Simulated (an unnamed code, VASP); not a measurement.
**Two plane-wave programs on PbO**

Contents of INCAR:

```
AGGAC    = 1.0          
AGGAX    = 1.0          
ALDAC    = 0.0          
ALDAX    = 1.0          
ALGO     = Normal         # electronic algorithm
EDIFF    = 1E-6           # SCF threshold, eV
ENCUT    = 1340           # plane-wave cutoff, eV
GGA      = B5             # functional
GGA_COMPAT= F            
ISIF     = 2              # what is computed and relaxed
ISMEAR   = 0              # smearing method
LASPH    = T              # aspherical terms in the spheres
LCHARG   = F              # write CHGCAR
LREAL    = F              # projectors in reciprocal space
LWAVE    = F              # write WAVECAR
NBANDS   = 28             # bands
NELM     = 120            # most SCF steps
PREC     = Accurate       # precision mode
SIGMA    = 0.01           # smearing width, eV
```

The input KPOINTS:

```
k-points
0
Gamma
  4 4 4
```

POSCAR

```
PbO
1.0
    3.9900000000      0.0000000000      0.0000000000
    0.0000000000      3.9900000000      0.0000000000
    0.0000000000      0.0000000000      5.0100000000
Pb O
2 2
Direct
    0.0000000000      0.5000000000      0.2400000000
    0.5000000000      0.0000000000      0.7600000000
    0.0000000000      0.0000000000      0.0000000000
    0.5000000000      0.5000000000      0.0000000000
```

Input for the unnamed code:

```yaml
crystal:
  lattice:
    - [3.99, 0.0, 0.0]
    - [0.0, 3.99, 0.0]
    - [0.0, 0.0, 5.01]
  atoms:
    - { symbol: Pb, position: [0.0, 0.5, 0.24] }
    - { symbol: Pb, position: [0.5, 0.0, 0.76] }
    - { symbol: O, position: [0.0, 0.0, 0.0] }
    - { symbol: O, position: [0.5, 0.5, 0.0] }
basis:
  ecutwfc: 450.0
kpoints:
  mp_grid:
    grid: [4, 4, 4]
hamiltonian:
  xc: blyp
scf:
  occupations:
    method: fixed
output:
  forces: true
  stress: true
```

Alike in both runs: task single point; functional BLYP; k mesh 4 × 4 × 4; no spin polarisation.

```csv
,VASP,unnamed code
version,VASP 6.6.1,unnamed code
potentials or method,"VASP PAW PBE potentials, release 64 (Pb_d, O_h), cutoff 1340 eV","plane waves, PAW"
occupations,"gaussian, width 0.01 eV",fixed
valence electrons in the cell,40,40
```

```tsv
	VASP	unnamed code	unnamed code less VASP
pressure (GPa)	6.9	6.7	-0.21
traceless stress, the component that is largest in VASP (GPa)	-1.29	-1.30	-0.011
rms of the force components (eV/Å)	0.128	0.099	-0.0287
```

VASP's potentials were made for PBE, not for BLYP. Atom by atom the forces differ by 0.029 eV/Å (rms over components).

Neither program's run includes spin-orbit coupling.
